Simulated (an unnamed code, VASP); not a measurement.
Mo2H3: VASP beside the unnamed code

```
H Mo
1.0
     3.01351    0.00000    0.00000
    -1.50676    2.60978    0.00000
     0.00000    0.00000    4.95620
H Mo
3 2
Direct
  0.66667 0.33333 0.38352
  0.33333 0.66667 0.61648
  0.00000 0.00000 0.00000
  0.66667 0.33333 0.77535
  0.33333 0.66667 0.22465
```

Change from the starting cell: species swapped into the Dy2O3 type (P-3m1, No. 164).

Alike in both runs: functional PBE; k mesh 6 × 6 × 4; occupations gaussian, width 0.1 eV; no spin polarisation.

The unnamed code relaxed the structure, and its values are those at the end. VASP's run is a single point on that final structure, the one shown.

|  | VASP | unnamed code |
| --- | --- | --- |
| version | VASP 6.6.1 | unnamed code |
| potentials or method | VASP PAW PBE potentials, release 64 (H, Mo_sv), cutoff 520 eV | scalar-relativistic, plane waves, PAW |
| valence electrons in the cell | 31 | 31 |

```tsv
	VASP	unnamed code	unnamed code less VASP
gap on the k mesh at the Fermi level (eV)	none	none	-
pressure (GPa)	0.1	-0.1	-0.25
rms of the force components (eV/Å)	0.006	0.008	+0.0016
```

A gap of «none» marks a metal or a gap that the smearing closes.

The k mesh is coarse, so the values compare programs but aren't converged.

Run times:

|  | VASP | unnamed code |
| --- | --- | --- |
| wall time | not given | 12 s |
| run on | 1 core | 1 thread |
| processor | AMD EPYC 9R45 (Zen 5) | Intel Xeon Platinum 8259CL (Skylake/Cascade Lake) |
| launch command | `mpirun -np 1 vasp_std > vasp.out` | `dft run input.yaml --threads 1 --pin off --max-ram 2560MiB --backend cpu --events-out ev --progress --plain --runs-dir out` |

Each time is that of a single run on a host shared with other jobs, which can slow it. The unnamed code's time covers its whole relaxation, of 7 steps. The unnamed code was a development build. These times show the scale of the cost.
